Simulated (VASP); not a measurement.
# SnBi2O2 (P6/mmm) in VASP: notebook

The runs below take SnBi2O2 through single point, with PBE.

All numbers are computed with VASP 6.6.1; they aren't measurements. Logs are shortened: lines on timing, memory, paths and dates and some standing lists are left out, and cuts for length are marked.

## 1. The cell of the first run

It takes space group P6/mmm (No. 191, hexagonal). The conventional cell has a = 3.903 Å, b = 3.903 Å, c = 9.172 Å, α = 90.00°, β = 90.00°, γ = 120.00°. Sn (site symmetry 6/mmm) has 2 Bi at 3.14 Å and 6 Sn at 3.90 Å within 4.1 Å. Within 3.5 Å of Bi (site symmetry 6mm) lie 6 O at 2.68 Å and 1 Bi at 2.88 Å and 1 Sn at 3.14 Å. O (site symmetry -6m2) has 3 O at 2.25 Å and 6 Bi at 2.68 Å within 3.0 Å.

The cell was generated, and may not be a known phase.

## 2. Single point, PBE

INCAR

```
  PREC = Accurate
  ENCUT = 600
  EDIFF = 1E-6
  ISMEAR = 0
  SIGMA = 0.2
  LREAL = F
  LASPH = T
  NELM = 120
  ALGO = Normal
  ISIF = 2
  LWAVE = F
  LCHARG = T
  GGA = PE
  LELF = T
  LVHAR = T
  NBANDS = 36
  GGA_COMPAT = F
```

KPOINTS

```
Automatic mesh
0
Gamma
  5 5 2
```

POSCAR

```
SnBi2O2
1.0
    3.9029164652      0.0000000000      0.0000000000
   -1.9514582326      3.3800248077      0.0000000000
    0.0000000000      0.0000000000      9.1722035667
Sn Bi O
1 2 2
Direct
    0.0000000000      0.0000000000      0.5000000000
    0.0000000000      0.0000000000      0.8428353748
    0.0000000000      0.0000000000      0.1571646252
    0.6666666667      0.3333333333      0.0000000000
    0.3333333333      0.6666666667      0.0000000000
```

Potentials or basis: VASP PAW PBE potentials, release 64 (Sn_d, Bi_d, O).

Command:

```console
cat potpaw_PBE.64/Sn_d/POTCAR potpaw_PBE.64/Bi_d/POTCAR potpaw_PBE.64/O/POTCAR > POTCAR
mpirun -np 1 vasp_std > vasp.out
```

OUTCAR:

```text
PREC = Accurate
   ENCUT = 600
   EDIFF = 1E-6
   ISMEAR = 0
   LREAL = F
   LASPH = T
   NELM = 120
   ISIF = 2
   GGA = PE

 ion  position               nearest neighbor table
   1  0.000  0.000  0.500-   2 3.14   3 3.14
   2  0.000  0.000  0.843-   4 2.68   5 2.68   5 2.68   4 2.68   4 2.68   5 2.68   3 2.88   1 3.14

   3  0.000  0.000  0.157-   4 2.68   5 2.68   5 2.68   4 2.68   4 2.68   5 2.68   2 2.88   1 3.14

   4  0.667  0.333  0.000-   2 2.68   3 2.68   2 2.68   3 2.68   2 2.68   3 2.68
   5  0.333  0.667  0.000-   2 2.68   3 2.68   2 2.68   3 2.68   2 2.68   3 2.68

  LATTYP: Found a hexagonal cell.
 ALAT       =     3.9029164652
 C/A-ratio  =     2.3500896441

  Lattice vectors:

 A1 = (   3.9029164652,   0.0000000000,   0.0000000000)
 A2 = (  -1.9514582326,   3.3800248077,   0.0000000000)
 A3 = (   0.0000000000,   0.0000000000,   9.1722035667)

Analysis of symmetry for initial positions (statically):
=====================================================================
 Subroutine PRICEL returns:
 Original cell was already a primitive cell.

 Routine SETGRP: Setting up the symmetry group for a
 hexagonal supercell.

 Subroutine GETGRP returns: Found 24 space group operations
 (whereof 24 operations were pure point group operations)
 out of a pool of 24 trial point group operations.

The static configuration has the point symmetry D_6h.

Analysis of symmetry for dynamics (positions and initial velocities):
=====================================================================
 Subroutine PRICEL returns:
 Original cell was already a primitive cell.

 Routine SETGRP: Setting up the symmetry group for a
 hexagonal supercell.

 Subroutine GETGRP returns: Found 24 space group operations
 (whereof 24 operations were pure point group operations)
 out of a pool of 24 trial point group operations.

The dynamic configuration has the point symmetry D_6h.

 Subroutine INISYM returns: Found 24 space group operations
 (whereof 24 operations are pure point group operations),
 and found     1 'primitive' translations

----------------------------------------------------------------------------------------

                                     Primitive cell

  volume of cell :     120.9993

  direct lattice vectors                    reciprocal lattice vectors
     3.902916465  0.000000000  0.000000000     0.256218653  0.147927908  0.000000000
    -1.951458233  3.380024808  0.000000000     0.000000000  0.295855817  0.000000000
     0.000000000  0.000000000  9.172203567     0.000000000  0.000000000  0.109025055

  length of vectors
     3.902916465  3.902916465  9.172203567     0.295855817  0.295855817  0.109025055

  position of ions in fractional coordinates (direct lattice)
     0.000000000  0.000000000  0.500000000
     0.000000000  0.000000000  0.842835375
     0.000000000  0.000000000  0.157164625
     0.666666667  0.333333333  0.000000000
     0.333333333  0.666666667  0.000000000

  ion indices of the primitive-cell ions
   primitive index   ion index
                 1           1
                 2           2
                 3           3
                 4           4
                 5           5

----------------------------------------------------------------------------------------

 KPOINTS: Automatic mesh

Automatic generation of k-mesh.
 Grid dimensions read from file:
 generate k-points for:    5    5    2

 Generating k-lattice:

  Cartesian coordinates                     Fractional coordinates (reciprocal lattice)
     0.051243731  0.029585582  0.000000000     0.200000000 -0.000000000  0.000000000
     0.000000000  0.059171163  0.000000000     0.000000000  0.200000000  0.000000000
     0.000000000  0.000000000  0.054512528     0.000000000  0.000000000  0.500000000

  Length of vectors
     0.059171163  0.059171163  0.054512528

  Shift w.r.t. Gamma in fractional coordinates (k-lattice)
     0.000000000  0.000000000  0.000000000

 Subroutine IBZKPT returns following result:
 ===========================================

 Found     10 irreducible k-points:

 Following reciprocal coordinates:
            Coordinates               Weight
  0.000000  0.000000  0.000000      1.000000
  0.200000  0.000000  0.000000      6.000000
  0.400000  0.000000  0.000000      6.000000
  0.200000  0.200000  0.000000      6.000000
  0.400000  0.200000  0.000000      6.000000
  0.000000  0.000000  0.500000      1.000000
  0.200000  0.000000  0.500000      6.000000
  0.400000  0.000000  0.500000      6.000000
  0.200000  0.200000  0.500000      6.000000
  0.400000  0.200000  0.500000      6.000000
   k-points           NKPTS =     10   k-points in BZ     NKDIM =     10   number of bands    NBANDS=     36
   number of dos      NEDOS =    301   number of ions     NIONS =      5
   total plane-waves  NPLWV =  81920
   dimension x,y,z NGX =    32 NGY =   32 NGZ =   80
   dimension x,y,z NGXF=    64 NGYF=   64 NGZF=  160
   ions per type =               1   2   2
   NGX,Y,Z   is equivalent  to a cutoff of  13.63, 13.63, 14.50 a.u.
   NGXF,Y,Z  is equivalent  to a cutoff of  27.26, 27.26, 29.00 a.u.
 SYSTEM =  unknown system
   PREC   = accura    normal or accurate (medium, high low for compatibility)
   ISTART =      0    job   : 0-new  1-cont  2-samecut
   ICHARG =      2    charge: 1-file 2-atom 10-const
   ISPIN  =      1    spin polarized calculation?
   LNONCOLLINEAR =      F non collinear calculations
   LSORBIT =      F    spin-orbit coupling
   LASPH  =      T    aspherical Exc in radial PAW
   ENCUT  =  600.0 eV  44.10 Ry    6.64 a.u.   7.80  7.80 18.32*2*pi/ulx,y,z
   NELM   =    120;   NELMIN=  2; NELMDL= -5     # of ELM steps
   EDIFF  = 0.1E-05   stopping-criterion for ELM
   LREAL  =      F    real-space projection
   EDIFFG = 0.1E-04   stopping-criterion for IOM
   NSW    =      0    number of steps for IOM
   IBRION =     -1    ionic relax: 0-MD 1-quasi-New 2-CG
   NFREE  =      0    steps in history (QN), initial steepest desc. (CG)
   ISIF   =      2    stress and relaxation
   ISYM   =      2    0-nonsym 1-usesym 2-fastsym
   POTIM  = 0.5000    time-step for ionic-motion
   TEBEG  =    0.0;   TEEND  =   0.0 temperature during run
   PSTRESS=    0.0 pullay stress
   NELECT =      56.0000    total number of electrons
   NUPDOWN=      -1.0000    fix difference up-down
   EMIN   =  10.00;   EMAX   =-10.00  energy-range for DOS
   EFERMI =   0.00;   METHOD = LEGACY
   ISMEAR =     0;   SIGMA  =   0.20  broadening in eV -4-tet -1-fermi 0-gaus
   EFERMI_NEDOS =   21; number of points for ismear=-14 and -15
   IALGO  =     38    algorithm
   IMIX   =      4    mixing-type and parameters
     AMIX     =   0.40;   BMIX     =  1.00
     AMIX_MAG =   1.60;   BMIX_MAG =  1.00
  volume/ion in A,a.u.               =      24.20       163.31
  Fermi-wavevector in a.u.,A,eV,Ry     =   1.266319  2.392997 21.817821  1.603565
  Thomas-Fermi vector in A             =   2.399526
   LORBIT       =      0    0 simple, 1 ext, 2 COOP (PROOUT), +10 PAW based schemes
   GGA     = PE    functional components
   LHFCALC =     F    Hartree Fock is set to
   AEXX    =    0.0000 exact exchange contribution
   IVDW    =     0    specifies the selected vdW correction
   LEPSILON=     F    determine dielectric tensor
   LRPA    =     F    only Hartree local field effects (RPA)
 non-spin polarized calculation
 Gauss-broadening in eV      SIGMA  =   0.20
  energy-cutoff  :      600.00
  volume of cell :      121.00
 maximum number of plane-waves:      4048
 NGX is ok and might be reduce to    32

 number of electron      55.9999995 magnetization

 Free energy of the ion-electron system (eV)
  ---------------------------------------------------
  ext. energy  EPLUGINS =         0.00000000
  ---------------------------------------------------
  free energy    TOTEN  =       -19.70946905 eV

  energy without entropy =      -19.61542612  energy(sigma->0) =      -19.66244759

 E-fermi :   5.7496     XC(G=0):  -9.6685

 val. band max:        5.7379850322   @ k =   0.2000   0.2000   0.5000
 cond. band min:       5.7744729086   @ k =   0.2000   0.0000   0.0000
 fundamental gap:      0.0364878764
 Fermi energy:         5.7495859682

 k-point     1 :       0.0000    0.0000    0.0000
  band No.  band energies     occupation
      1     -17.8913      2.00000
      2     -17.7012      2.00000
      3     -17.7012      2.00000
      4     -17.6885      2.00000
      5     -17.6885      2.00000
      6     -17.6792      2.00000
[... 28 lines left out ...]
     35      11.8860      0.00000
     36      11.8897      0.00000

 k-point     2 :       0.2000    0.0000    0.0000
  band No.  band energies     occupation
      1     -17.8849      2.00000
      2     -17.7143      2.00000
      3     -17.7082      2.00000
      4     -17.6922      2.00000
      5     -17.6837      2.00000
      6     -17.6813      2.00000
[... 28 lines left out ...]
     35      12.1213      0.00000
     36      12.5223      0.00000

 k-point     3 :       0.4000    0.0000    0.0000
  band No.  band energies     occupation
      1     -17.8754      2.00000
      2     -17.7511      2.00000
      3     -17.7212      2.00000
      4     -17.6963      2.00000
      5     -17.6858      2.00000
      6     -17.6571      2.00000
[... 28 lines left out ...]
     35      10.9981      0.00000
     36      11.9608      0.00000
[... 196 lines left out ...]
 k-point     9 :       0.2000    0.2000    0.5000
  band No.  band energies     occupation
      1     -17.8715      2.00000
      2     -17.7390      2.00000
      3     -17.7197      2.00000
      4     -17.6937      2.00000
      5     -17.6778      2.00000
      6     -17.6700      2.00000
[... 28 lines left out ...]
     35      10.0817      0.00000
     36      12.3272      0.00000

 k-point    10 :       0.4000    0.2000    0.5000
  band No.  band energies     occupation
      1     -17.8663      2.00000
      2     -17.7504      2.00000
      3     -17.7280      2.00000
      4     -17.6930      2.00000
      5     -17.6733      2.00000
      6     -17.6645      2.00000
[... 28 lines left out ...]
     35       9.9122      0.00000
     36      11.5921      0.00000

------------------------ aborting loop because EDIFF is reached ----------------------------------------

  FORCE on cell =-STRESS in cart. coord.  units (eV):
  Direction    XX          YY          ZZ          XY          YZ          ZX
  --------------------------------------------------------------------------------------
  -------------------------------------------------------------------------------------
  Total       -0.1188586     -0.1188586      0.0957260      0.0000000     -0.0000000      0.0000000
  in kB       -1.5738324     -1.5738324      1.2675282      0.0000000     -0.0000000      0.0000000
  external PRESSURE =      -0.6267122 kB  Pullay stress =       0.0000000 kB

 VOLUME and BASIS-vectors are now :
 -----------------------------------------------------------------------------
  energy-cutoff  :      600.00
  volume of cell :      121.00
      direct lattice vectors                 reciprocal lattice vectors
     3.902916465  0.000000000  0.000000000     0.256218653  0.147927908  0.000000000
    -1.951458233  3.380024808  0.000000000     0.000000000  0.295855817  0.000000000
     0.000000000  0.000000000  9.172203567     0.000000000  0.000000000  0.109025055

 POSITION                                       TOTAL-FORCE (eV/Angst)
 -----------------------------------------------------------------------------------
      0.00000      0.00000      4.58610        -0.000000      0.000000      0.000000
      0.00000      0.00000      7.73066         0.000000      0.000000     -0.067598
      0.00000      0.00000      1.44155        -0.000000     -0.000000      0.067598
      1.95146      1.12667      0.00000         0.000000     -0.000000      0.000000
     -0.00000      2.25335      0.00000        -0.000000      0.000000      0.000000
 -----------------------------------------------------------------------------------
    total drift:                               -0.000000      0.000000     -0.000000

  FREE ENERGIE OF THE ION-ELECTRON SYSTEM (eV)
  ---------------------------------------------------
  free  energy   TOTEN  =       -19.7094690474 eV

  energy  without entropy=      -19.6154261249  energy(sigma->0) =      -19.66244759
```

Run time: 88 s. Hardware: 1 thread of Intel Xeon 8481C, shared host; peak memory 0.29 GiB.

Results:

- Free energy: -19.7095 eV
- Pressure: -0.1 GPa
- Largest force: 0.068 eV/Å
- Band gap on the k mesh: zero (bands 28 and 29 overlap by 2.54 eV)

Forces in eV/Å, atoms in the order of the input:
```
Sn   0.000  0.000  0.000
Bi   0.000  0.000 -0.068
Bi   0.000  0.000  0.068
O    0.000  0.000  0.000
O    0.000  0.000  0.000
```

Stress tensor (GPa, compression positive):
```
-0.16  0.00  0.00
 0.00 -0.16  0.00
 0.00  0.00  0.13
```

Caveat: the k points lie up to 0.37 Å⁻¹ apart, too coarse for converged energies and pressures of a metal; spin-orbit coupling is left out, which moves the levels of the heavy elements.

(Part 1 of 2 ends here.)

The gap in the log of VASP goes by the Fermi energy; the results here count the filled bands.